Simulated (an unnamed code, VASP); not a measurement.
One calculation of LaSc2I, two programs

```
CELL_PARAMETERS angstrom
-3.63623 0.00000 0.00000
0.00000 6.29814 0.00000
1.81812 -1.04969 -10.04983
ATOMIC_POSITIONS crystal
La 0.25000 0.75000 0.50000
La 0.75000 0.25000 0.50000
Sc 0.61478 0.87159 0.22955
Sc 0.11478 0.37159 0.22955
Sc 0.88522 0.62841 0.77045
Sc 0.38522 0.12841 0.77045
I 0.50000 0.50000 0.00000
I 0.00000 0.00000 0.00000
```

Alike in both runs: task single point; functional PBE; k mesh 6 × 4 × 6; occupations gaussian, width 0.2 eV; no spin polarisation.

|  | VASP | unnamed code |
| --- | --- | --- |
| version | VASP 6.6.1 | unnamed code |
| potentials or method | VASP PAW PBE potentials, release 64 (La, Sc_sv, I), cutoff 520 eV | scalar-relativistic, plane waves, PAW |
| valence electrons in the cell | 80 | 100 |

|  | VASP | unnamed code | unnamed code less VASP |
| --- | --- | --- | --- |
| gap on the k mesh at the Fermi level (eV) | none | none | - |
| pressure (GPa) | 0.2 | 0.1 | -0.07 |
| traceless stress, the component that is largest in VASP (GPa) | -0.13 | -0.14 | -0.013 |

A gap of «none» marks a metal or a gap that the smearing closes. VASP's potentials hold 80 valence electrons a cell and the unnamed code's 100, so a difference there can come from the potentials and not from the codes.

Neither program's run includes spin-orbit coupling.

Time and hardware:

- unnamed code: 30 s of wall time on 1 thread of an Intel Xeon 6975P-C (Granite Rapids), started by `dft run input.yaml --threads 1 --pin off --max-ram 2560MiB --backend cpu --events-out ev --progress --plain --runs-dir out`.

Each run was timed once on a host shared with other jobs, which can slow it. A run may also have computed things that aren't shown. The unnamed code was a development build. These times show the scale of the cost.
